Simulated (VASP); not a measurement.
BiP, 2 atoms in the cell. It takes space group P-6m2 (No. 187, hexagonal). Conventional cell: a = 3.850 Å, b = 3.850 Å, c = 3.744 Å, α = 90.00°, β = 90.00°, γ = 120.00°. Within 3.9 Å of Bi (site symmetry -6m2) lie 6 P at 2.91 Å and 8 Bi at 3.74 to 3.85 Å. P (site symmetry -6m2) has 6 Bi at 2.91 Å and 8 P at 3.74 to 3.85 Å within 3.9 Å. 

```yaml
Program: VASP 6.6.1
Task: single point
Functional: PBEsol
Dispersion: D3(BJ)
Potentials_or_basis: VASP PAW PBE potentials, release 64 (Bi_d, P)
Cutoff: 520 eV
k_mesh: 10 × 10 × 8
Occupations: gaussian, width 0.05 eV
Spin: no spin polarisation
Dipole_correction: no
Further_INCAR_settings: ALGO = Normal; EDIFF = 1e-06; NBANDS = 17
```

Potentials or basis: VASP PAW PBE potentials, release 64 (Bi_d, P).

Run with:

```console
$ cat potpaw_PBE.64/Bi_d/POTCAR potpaw_PBE.64/P/POTCAR > POTCAR
$ mpirun -np 1 vasp_std > vasp.out
```

Hardware: 1 thread of Intel Xeon 8481C, on a shared host.

Q: Estimate the wall time of this run.

A: Wall time 25 s on 1 thread of Intel Xeon 8481C (shared host), peak memory 0.21 GiB. Counts: scf iterations 12, k points 70.
